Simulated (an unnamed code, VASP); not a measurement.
TaO2: VASP beside the unnamed code

INCAR

```
ALGO = Normal
DIPOL = 0.5 0.5 0.500
EDIFF = 1E-6
ENCUT = 520
GGA = PE
GGA_COMPAT = False
IDIPOL = 3
ISIF = 2
ISMEAR = 0
IVDW = 12
LASPH = True
LCHARG = True
LDIPOL = True
LELF = True
LREAL = False
LVACPOTAV = True
LVHAR = True
LWAVE = False
NBANDS = 18
NELM = 120
NELMDL = -8
PREC = Accurate
SIGMA = 0.1
```

The input KPOINTS:

```
k-points
0
Gamma
  18 18 1
```

The input POSCAR:

```
TaO2
1.0
    3.0250000000      0.0000000000      0.0000000000
   -1.5125000000      2.6197268464      0.0000000000
    0.0000000000      0.0000000000     32.0000000000
Ta O
1 2
Direct
    0.0000000000      0.0000000000      0.5000000000
    0.3333333333      0.6666666667      0.5350468750
    0.3333333333      0.6666666667      0.4649531250
```

Input for the unnamed code:

```yaml
crystal:
  lattice:
    - [3.025, 0.0, 0.0]
    - [-1.5125, 2.6197268464, 0.0]
    - [0.0, 0.0, 32.0]
  atoms:
    - { symbol: Ta, position: [0.0, 0.0, 0.5] }
    - { symbol: O, position: [0.3333333333, 0.6666666667, 0.535046875] }
    - { symbol: O, position: [0.3333333333, 0.6666666667, 0.464953125] }
  periodic: [true, true, false]
basis:
  ecutwfc: 420
kpoints:
  mp_grid: { grid: [18, 18, 1] }
hamiltonian:
  xc: pbe
  pseudopotentials: { kind: paw, paw: { folder: soft_1 } }
  dispersion: d3bj
scf:
  occupations: { method: gaussian, width: 0.1 }
output:
  forces: true
  stress: true
  eigenvalues: true
```

Alike in both runs: task single point; functional PBE; dispersion D3(BJ); k mesh 18 × 18 × 1; occupations gaussian, width 0.1 eV; no spin polarisation.

```csv
,VASP,unnamed code
version,VASP 6.6.1,unnamed code
potentials or method,"VASP PAW PBE potentials, release 64 (Ta_pv, O), cutoff 520 eV","scalar-relativistic, plane waves, PAW"
valence electrons in the cell,23,25
```

The unnamed code gave:

| Quantity | Value |
| --- | --- |
| gap on the k mesh at the Fermi level (eV) | none |
| rms of the force components (eV/Å) | 0.693 |
| work function, face that differs most (eV) | 6.46 |

Q: What did VASP give for the same quantities?

A: gap on the k mesh at the Fermi level (eV): none; rms of the force components (eV/Å): 0.733; work function, face that differs most (eV): 6.50.

Atom by atom the forces differ by 0.041 eV/Å (rms over components). A gap of «none» marks a metal or a gap that the smearing closes. VASP's potentials hold 23 valence electrons a cell and the unnamed code's 25, so a difference there can come from the potentials and not from the codes.

Spin-orbit coupling is off throughout.

Run times:

- unnamed code: 15 s of wall time on 1 thread of an Arm Neoverse V2, started by `dft run input.yaml --threads 1 --pin off --max-ram 3072MiB --backend cpu --events-out ev --progress --plain --runs-dir out`.

Each run was timed once on a shared host, so it is rough. A time includes anything else that the run computed. The unnamed code was a development build.
